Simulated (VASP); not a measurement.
# Al12H in VASP: relaxation of the atoms with PBE

Aim: the relaxation of the atoms of Al12H with PBE.

Everything below comes from runs of VASP 6.6.1. Logs are shortened: lines on timing, memory, paths and dates and some standing lists are left out, and cuts for length are marked.

### 1 The cell of the first run

The cell holds a slab with vacuum, 13 atoms: a = 5.714 Å, b = 5.714 Å, c = 20.101 Å, α = 90.00°, β = 90.00°, γ = 120.00°.

### 2 Relaxation of the atoms, PBE

INCAR reads:

```
SYSTEM = Al12H
ALGO = Normal
DIPOL = 0.5 0.5 0.320
EDIFF = 1E-6
EDIFFG = -0.025
ENCUT = 520
GGA = PE
IBRION = 2
IDIPOL = 3
ISIF = 2
ISMEAR = 0
LASPH = .True.
LCHARG = .False.
LDIPOL = .True.
LREAL = .False.
LWAVE = .False.
NELM = 60
NSW = 36
PREC = Accurate
SIGMA = 0.1
```

KPOINTS reads:

```
k-points
0
Gamma
  6 6 1
  0 0 0
```

POSCAR reads:

```
Al12H
1.0
    5.7135165838      0.0000000000      0.0000000000
   -2.8567582919      4.9480505065      0.0000000000
    0.0000000000      0.0000000000     20.1013781936
Al H
12 1
Selective dynamics
Direct
    0.3333333333      0.1666666667      0.1989913309  F F F
    0.3333333333      0.6666666667      0.1989913309  F F F
    0.8333333333      0.1666666667      0.1989913309  F F F
    0.8333333333      0.6666666667      0.1989913309  F F F
    0.1666666667      0.3333333333      0.3134471578  F F F
    0.1666666667      0.8333333333      0.3134471578  F F F
    0.6666666667      0.3333333333      0.3134471578  F F F
    0.6666666667      0.8333333333      0.3134471578  F F F
    0.0000000000      0.0000000000      0.4278999236  F F F
    0.0000000000      0.5000000000      0.4278999236  F F F
    0.5000000000      0.0000000000      0.4278999236  F F F
    0.5000000000      0.5000000000      0.4278999236  F F F
    0.1666666667      0.3333333333      0.3974093707  F F T
```

Potentials or basis: VASP PAW PBE potentials, release 64 (Al, H).

On the command line:

```
$ cat potpaw_PBE.64/Al/POTCAR potpaw_PBE.64/H/POTCAR > POTCAR
$ mpirun -np 1 vasp_std > vasp.out
```

OUTCAR:

```text
SYSTEM = Al12H
   EDIFF = 1E-6
   EDIFFG = -0.025
   ENCUT = 520
   GGA = PE
   IBRION = 2
   ISIF = 2
   ISMEAR = 0
   LASPH = .True.
   LREAL = .False.
   NELM = 60
   NSW = 36
   PREC = Accurate

 ion  position               nearest neighbor table
   1  0.333  0.167  0.199-   5 2.83   6 2.83   7 2.83   4 2.86   2 2.86   2 2.86   4 2.86   3 2.86
                             3 2.86
   2  0.333  0.667  0.199-   6 2.83   5 2.83   8 2.83   3 2.86   1 2.86   1 2.86   3 2.86   4 2.86
                             4 2.86
   3  0.833  0.167  0.199-   7 2.83   8 2.83   5 2.83   4 2.86   2 2.86   4 2.86   2 2.86   1 2.86
                             1 2.86
   4  0.833  0.667  0.199-   8 2.83   7 2.83   6 2.83   3 2.86   1 2.86   3 2.86   1 2.86   2 2.86
                             2 2.86
   5  0.167  0.333  0.313-  13 1.69   9 2.83  12 2.83  10 2.83   1 2.83   2 2.83   3 2.83   6 2.86
                             8 2.86   6 2.86   8 2.86   7 2.86   7 2.86
   6  0.167  0.833  0.313-  10 2.83  11 2.83   9 2.83   2 2.83   1 2.83   4 2.83   7 2.86   5 2.86
                             5 2.86   7 2.86   8 2.86   8 2.86
   7  0.667  0.333  0.313-  11 2.83  10 2.83  12 2.83   3 2.83   4 2.83   1 2.83   8 2.86   6 2.86
                             8 2.86   6 2.86   5 2.86   5 2.86
   8  0.667  0.833  0.313-  12 2.83   9 2.83  11 2.83   4 2.83   3 2.83   2 2.83   7 2.86   5 2.86
                             7 2.86   5 2.86   6 2.86   6 2.86
   9  0.000  0.000  0.428-  13 1.76   5 2.83   8 2.83   6 2.83  12 2.86  10 2.86  10 2.86  12 2.86
                            11 2.86  11 2.86
  10  0.000  0.500  0.428-  13 1.76   6 2.83   7 2.83   5 2.83  11 2.86   9 2.86   9 2.86  11 2.86
                            12 2.86  12 2.86
  11  0.500  0.000  0.428-   7 2.83   6 2.83   8 2.83  10 2.86  12 2.86  12 2.86  10 2.86   9 2.86
                             9 2.86
  12  0.500  0.500  0.428-  13 1.76   8 2.83   5 2.83   7 2.83  11 2.86   9 2.86  11 2.86   9 2.86
                            10 2.86  10 2.86
  13  0.167  0.333  0.397-   5 1.69   9 1.76  12 1.76  10 1.76

  LATTYP: Found a hexagonal cell.
 ALAT       =     5.7135165838
 C/A-ratio  =     3.5182147280

  Lattice vectors:

 A1 = (   5.7135165838,   0.0000000000,   0.0000000000)
 A2 = (  -2.8567582919,   4.9480505065,   0.0000000000)
 A3 = (   0.0000000000,   0.0000000000,  20.1013781936)

Analysis of symmetry for initial positions (statically):
=====================================================================
 Subroutine PRICEL returns:
 Original cell was already a primitive cell.

 Routine SETGRP: Setting up the symmetry group for a
 hexagonal supercell.

 Subroutine GETGRP returns: Found  6 space group operations
 (whereof  2 operations were pure point group operations)
 out of a pool of 24 trial point group operations.

The static configuration has the point symmetry C_1h.
 The point group associated with its full space group is C_3v.

Analysis of symmetry for dynamics (positions and initial velocities):
=====================================================================
 Subroutine PRICEL returns:
 Original cell was already a primitive cell.

 Routine SETGRP: Setting up the symmetry group for a
 hexagonal supercell.

 Subroutine GETGRP returns: Found  6 space group operations
 (whereof  2 operations were pure point group operations)
 out of a pool of 24 trial point group operations.

The dynamic configuration has the point symmetry C_1h.
 The point group associated with its full space group is C_3v.

Analysis of constrained symmetry for selective dynamics:
=====================================================================
 Subroutine PRICEL returns:
 Original cell was already a primitive cell.

 Routine SETGRP: Setting up the symmetry group for a
 hexagonal supercell.

 Subroutine GETGRP returns: Found  6 space group operations
 (whereof  2 operations were pure point group operations)
 out of a pool of 24 trial point group operations.

The constrained configuration has the point symmetry C_1h.
 The point group associated with its full space group is C_3v.

 Subroutine INISYM returns: Found  6 space group operations
 (whereof  2 operations are pure point group operations),
 and found     1 'primitive' translations

----------------------------------------------------------------------------------------

                                     Primitive cell

  volume of cell :     568.2814

[... 53 lines left out ...]

  Length of vectors
     0.033683299  0.033683299  0.049747833

  Shift w.r.t. Gamma in fractional coordinates (k-lattice)
     0.000000000  0.000000000  0.000000000

 Subroutine IBZKPT returns following result:
 ===========================================

 Found      7 irreducible k-points:

 Following reciprocal coordinates:
            Coordinates               Weight
  0.000000  0.000000  0.000000      1.000000
  0.166667  0.000000  0.000000      6.000000
  0.333333 -0.000000  0.000000      6.000000
  0.500000 -0.000000  0.000000      3.000000
  0.166667  0.166667  0.000000      6.000000
  0.333333  0.166667  0.000000     12.000000
  0.333333  0.333333  0.000000      2.000000
   k-points           NKPTS =      7   k-points in BZ     NKDIM =      7   number of bands    NBANDS=     25
   number of dos      NEDOS =    301   number of ions     NIONS =     13
   total plane-waves  NPLWV = 264600
   dimension x,y,z NGX =    42 NGY =   42 NGZ =  150
   dimension x,y,z NGXF=    84 NGYF=   84 NGZF=  300
   ions per type =              12   1
   NGX,Y,Z   is equivalent  to a cutoff of  12.22, 12.22, 12.41 a.u.
   NGXF,Y,Z  is equivalent  to a cutoff of  24.44, 24.44, 24.81 a.u.
 SYSTEM =  Al12H
   PREC   = accura    normal or accurate (medium, high low for compatibility)
   ISTART =      0    job   : 0-new  1-cont  2-samecut
   ICHARG =      2    charge: 1-file 2-atom 10-const
   ISPIN  =      1    spin polarized calculation?
   LNONCOLLINEAR =      F non collinear calculations
   LSORBIT =      F    spin-orbit coupling
   LASPH  =      T    aspherical Exc in radial PAW
   ENCUT  =  520.0 eV  38.22 Ry    6.18 a.u.  10.62 10.62 37.38*2*pi/ulx,y,z
   NELM   =     60;   NELMIN=  2; NELMDL= -5     # of ELM steps
   EDIFF  = 0.1E-05   stopping-criterion for ELM
   LREAL  =      F    real-space projection
   EDIFFG = -.3E-01   stopping-criterion for IOM
   NSW    =     36    number of steps for IOM
   IBRION =      2    ionic relax: 0-MD 1-quasi-New 2-CG
   NFREE  =      1    steps in history (QN), initial steepest desc. (CG)
   ISIF   =      2    stress and relaxation
   ISYM   =      2    0-nonsym 1-usesym 2-fastsym
   POTIM  = 0.5000    time-step for ionic-motion
   TEBEG  =    0.0;   TEEND  =   0.0 temperature during run
   PSTRESS=    0.0 pullay stress
   NELECT =      37.0000    total number of electrons
   NUPDOWN=      -1.0000    fix difference up-down
   EMIN   =  10.00;   EMAX   =-10.00  energy-range for DOS
   EFERMI =   0.00;   METHOD = LEGACY
   ISMEAR =     0;   SIGMA  =   0.10  broadening in eV -4-tet -1-fermi 0-gaus
   EFERMI_NEDOS =   21; number of points for ismear=-14 and -15
   IALGO  =     38    algorithm
   IMIX   =      4    mixing-type and parameters
     AMIX     =   0.40;   BMIX     =  1.00
     AMIX_MAG =   1.60;   BMIX_MAG =  1.00
  volume/ion in A,a.u.               =      43.71       295.00
  Fermi-wavevector in a.u.,A,eV,Ry     =   0.658599  1.244571  5.901559  0.433752
  Thomas-Fermi vector in A             =   1.730471
   LORBIT       =      0    0 simple, 1 ext, 2 COOP (PROOUT), +10 PAW based schemes
   GGA     = PE    functional components
   LHFCALC =     F    Hartree Fock is set to
   AEXX    =    0.0000 exact exchange contribution
   IVDW    =     0    specifies the selected vdW correction
   LEPSILON=     F    determine dielectric tensor
   LRPA    =     F    only Hartree local field effects (RPA)
 conjugate gradient relaxation of ions
 non-spin polarized calculation
 Gauss-broadening in eV      SIGMA  =   0.10
  energy-cutoff  :      520.00
  volume of cell :      568.28
 maximum number of plane-waves:     15351
   NGX = 21   NGY = 21   NGZ = 75

 dipolmoment           0.000000      0.000000     -0.000031 electrons x Angstroem

--------------------------------------- Ionic step        1  -------------------------------------------

 number of electron      37.0000000 magnetization

 Free energy of the ion-electron system (eV)
  ---------------------------------------------------
  ext. energy  EPLUGINS =         0.00000000
  ---------------------------------------------------
  free energy    TOTEN  =       -44.39781606 eV

  energy without entropy =      -44.36712747  energy(sigma->0) =      -44.38247176

------------------------ aborting loop because EDIFF is reached ----------------------------------------

  FORCE on cell =-STRESS in cart. coord.  units (eV):
  Direction    XX          YY          ZZ          XY          YZ          ZX
  --------------------------------------------------------------------------------------
  -------------------------------------------------------------------------------------
  Total       -0.5117178     -0.5117178      4.0796124      0.0000000     -0.0000000      0.0000000
  in kB       -1.4427055     -1.4427055     11.5018060      0.0000000     -0.0000000      0.0000000
  external PRESSURE =       2.8721317 kB  Pullay stress =       0.0000000 kB
[... 81 lines left out ...]
--------------------------------------- Ionic step        3  -------------------------------------------

 number of electron      37.0000001 magnetization

 dipolmoment           0.000000      0.000000      0.012583 electrons x Angstroem

 Free energy of the ion-electron system (eV)
  ---------------------------------------------------
  ext. energy  EPLUGINS =         0.00000000
  ---------------------------------------------------
  free energy    TOTEN  =       -44.39815528 eV

  energy without entropy =      -44.36759748  energy(sigma->0) =      -44.38287638

 E-fermi :   0.3289     XC(G=0):  -4.4390

 val. band max:        0.2976660477   @ k =   0.1667   0.1667   0.0000
 cond. band min:       0.3684913495   @ k =   0.1667   0.1667   0.0000
 fundamental gap:      0.0708253018
 Fermi energy:         0.3289360541

 k-point     1 :       0.0000    0.0000    0.0000
  band No.  band energies     occupation
      1     -11.0955      2.00000
      2      -9.2909      2.00000
      3      -6.9182      2.00000
      4      -5.8556      2.00000
      5      -4.5597      2.00000
      6      -4.5597      2.00000
[... 185 lines left out ...]
     24       2.3721      0.00000
     25       2.9455      0.00000

------------------------ aborting loop because EDIFF is reached ----------------------------------------

 vacuum level on the upper side and lower side of the slab       (xc-potential included)        -0.015        -0.103

  FORCE on cell =-STRESS in cart. coord.  units (eV):
  Direction    XX          YY          ZZ          XY          YZ          ZX
  --------------------------------------------------------------------------------------
  -------------------------------------------------------------------------------------
  Total       -0.4801347     -0.4801347      3.9823325     -0.0000000     -0.0000000      0.0000000
  in kB       -1.3536621     -1.3536621     11.2275409     -0.0000000     -0.0000000      0.0000000
  external PRESSURE =       2.8400722 kB  Pullay stress =       0.0000000 kB
[... 28 lines left out ...]
  FREE ENERGIE OF THE ION-ELECTRON SYSTEM (eV)
  ---------------------------------------------------
  free  energy   TOTEN  =       -44.3981552822 eV

  energy  without entropy=      -44.3675974804  energy(sigma->0) =      -44.38287638

 reached required accuracy - stopping structural energy minimisation

 vacuum level on the upper side and lower side of the slab         4.222         4.134
```

Run time: 5.9 min. Hardware: 1 thread of Intel Xeon 8481C, shared host; peak memory 0.66 GiB.

What came out:

```
Free energy               : -44.3982 eV
Energy gained by relaxing : 0.0 meV/atom
Ionic steps               : 3
Band gap on the k mesh    : zero (an odd number of electrons rules out a gap without spin polarisation)
```

The path:
| step | energy change (eV) | largest force on free atoms (eV/Å) | pressure (GPa) |
| --- | --- | --- | --- |
| 1 | 0.0000 | 0.0622 | 0.29 |
| 2 | -0.0002 | 0.0449 | 0.29 |
| 3 | -0.0003 | 0.0012 | 0.28 |

Final structure:
```
Al H
1.0
     5.71352    0.00000    0.00000
    -2.85676    4.94805    0.00000
     0.00000    0.00000   20.10138
Al H
12 1
Direct
  0.33333 0.16667 0.19899
  0.33333 0.66667 0.19899
  0.83333 0.16667 0.19899
  0.83333 0.66667 0.19899
  0.16667 0.33333 0.31345
  0.16667 0.83333 0.31345
  0.66667 0.33333 0.31345
  0.66667 0.83333 0.31345
  0.00000 0.00000 0.42790
  0.00000 0.50000 0.42790
  0.50000 0.00000 0.42790
  0.50000 0.50000 0.42790
  0.16667 0.33333 0.39795
```

The gap in the log of VASP goes by the Fermi energy; the results here count the filled bands.